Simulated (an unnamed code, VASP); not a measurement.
# C in VASP and in the unnamed code

```xyz
12
Lattice="2.4921 0.0000 0.0000 -1.2461 2.1583 0.0000 0.0000 0.0000 11.8821" Properties=species:S:1:pos:R:3 pbc="T T T"
C     0.0000    0.0000    2.2203
C     0.0000    0.0000    8.1613
C     0.0000    0.0000    3.7208
C     0.0000    0.0000    9.6618
C     0.0000    1.4388    6.1879
C     1.2461    0.7194    0.2468
C     0.0000    1.4388   11.6353
C     1.2461    0.7194    5.6942
C     0.0000    1.4388    7.6647
C     1.2461    0.7194    1.7236
C     0.0000    1.4388   10.1585
C     1.2461    0.7194    4.2174
```

Alike in both runs: task single point; functional LDA; k mesh 12 × 12 × 2; occupations gaussian, width 0.05 eV; no spin polarisation.

```csv
,VASP,unnamed code
version,VASP 6.6.1,unnamed code
potentials or method,"VASP PAW LDA potentials, release 64 (C), cutoff 520 eV","scalar-relativistic, plane waves, PAW"
valence electrons in the cell,48,48
```

The unnamed code gave:

```
gap on the k mesh at the Fermi level (eV)                     : 4.26
least direct gap on the mesh (eV)                             : 5.09
pressure (GPa)                                                : 17.7
traceless stress, the component that is largest in VASP (GPa) : 31.69
rms of the force components (eV/Å)                            : 0.156
```

**Question.** Estimate VASP's values.

**Answer.** gap on the k mesh at the Fermi level (eV): 4.25; least direct gap on the mesh (eV): 5.09; pressure (GPa): 19.6; traceless stress, the component that is largest in VASP (GPa): 31.84; rms of the force components (eV/Å): 0.162.

LDA's correlation is that of Perdew and Zunger in VASP and of Perdew and Wang (1992) in the unnamed code. Atom by atom the forces differ by 0.006 eV/Å (rms over components).

How long it took:

|  | VASP | unnamed code |
| --- | --- | --- |
| wall time | not given | 6.3 s |
| run on | 1 core | 2 threads |
| processor | Intel Xeon Platinum 8488C (Sapphire Rapids) | Arm Neoverse N1 |
| launch command | `mpirun -np 1 vasp_std > vasp.out` | `dft run input.yaml --threads 2 --pin off --max-ram 4096MiB --backend cpu --events-out ev --progress --plain --runs-dir out` |

Each time is that of a single run on a shared host, so it is rough. A time includes anything else that the run computed. The unnamed code was a development build.
